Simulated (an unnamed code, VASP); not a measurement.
**InAs: VASP and the unnamed code over several settings**

```
CELL_PARAMETERS angstrom
4.73122 0.00000 0.00000
-2.36561 4.09736 0.00000
0.00000 0.00000 2.91089
ATOMIC_POSITIONS crystal
In 0.00000 0.00000 0.00000
As 0.66667 0.33333 0.00000
```

Single points on this cell with VASP 6.6.1 and the unnamed code. Each row is one pair of runs. Alike in all rows: spin: off; k mesh: 4 × 4 × 5; smearing: fermi-dirac, width 0.05 eV.

| level | VASP's potentials, cutoff | unnamed code's potentials, cutoff | gap on the k mesh at the Fermi level (eV), VASP | gap on the k mesh at the Fermi level (eV), the unnamed code |
| --- | --- | --- | --- | --- |
| r2SCAN50 | VASP PAW PBE potentials, release 64 (In_d, As_d), 440 eV | unnamed-code PAW, 500 eV | none | none |
| PBE-based screened hybrid | VASP PAW PBE potentials, release 64 (In_d, As), 520 eV | unnamed-code PAW, 420 eV | none | none |
| PBEsol-based global hybrid | VASP PAW PBE potentials, release 64 (In_d, As), 520 eV | unnamed-code PAW, 420 eV | none | none |

VASP's potentials hold 18 valence electrons a cell and the unnamed code's 28 in some rows, so a difference there can come from the potentials and not from the codes.

A gap of «none» marks a metal or a gap that the smearing closes.

The k mesh is coarse, so the values compare programs but aren't converged.

The hosts were shared, and the unnamed code was a development build.
